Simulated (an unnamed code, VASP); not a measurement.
One calculation of Li2Se, two programs

```xyz
3
Lattice="0.0000 3.0615 2.9935 3.0615 0.0000 2.9935 3.0615 3.0615 0.0000" Properties=species:S:1:pos:R:3 pbc="T T T"
Se    0.0000    0.0000    0.0000
Li    1.5307    1.5307    1.4968
Li    4.5922    4.5922    4.4903
```

Change from the starting cell: biaxial_xy strain +2.3%.

Alike in both runs: task single point; functional HSE06; k mesh 6 × 6 × 6; no spin polarisation.

|  | VASP | unnamed code |
| --- | --- | --- |
| version | VASP 6.6.1 | unnamed code |
| potentials or method | VASP PAW PBE potentials, release 64 (Se, Li_sv) | plane waves, PAW |
| plane-wave cutoff (eV) | 520 | 420 |
| occupations | gaussian, width 0.01 eV | fixed |
| valence electrons in the cell | 12 | 22 |

```tsv
	VASP	unnamed code	unnamed code less VASP
gap on the k mesh at the Fermi level (eV)	3.75	3.75	-0.009
```

VASP's potentials hold 12 valence electrons a cell and the unnamed code's 22, so a difference there can come from the potentials and not from the codes. The unnamed code's warnings: stress exchange threshold loose, stress scf threshold loose.

Noted on VASP's run: the cutoff is short for stress, so the pressure is rough.

How long it took:

|  | VASP | unnamed code |
| --- | --- | --- |
| wall time | not given | 121 s |
| run on | 1 core | 4 threads |
| processor | AMD EPYC 9R45 (Zen 5) | not recorded |
| launch command | `mpirun -np 1 vasp_std > vasp.out` | `dft run input.yaml --threads 4 --pin off --max-ram 3686MiB --backend cpu --events-out ev --progress --plain --runs-dir out` |

Each time is that of a single run on a shared host, so it is rough. A run may also have computed things that aren't shown. The unnamed code was a development build. These times show the scale of the cost.
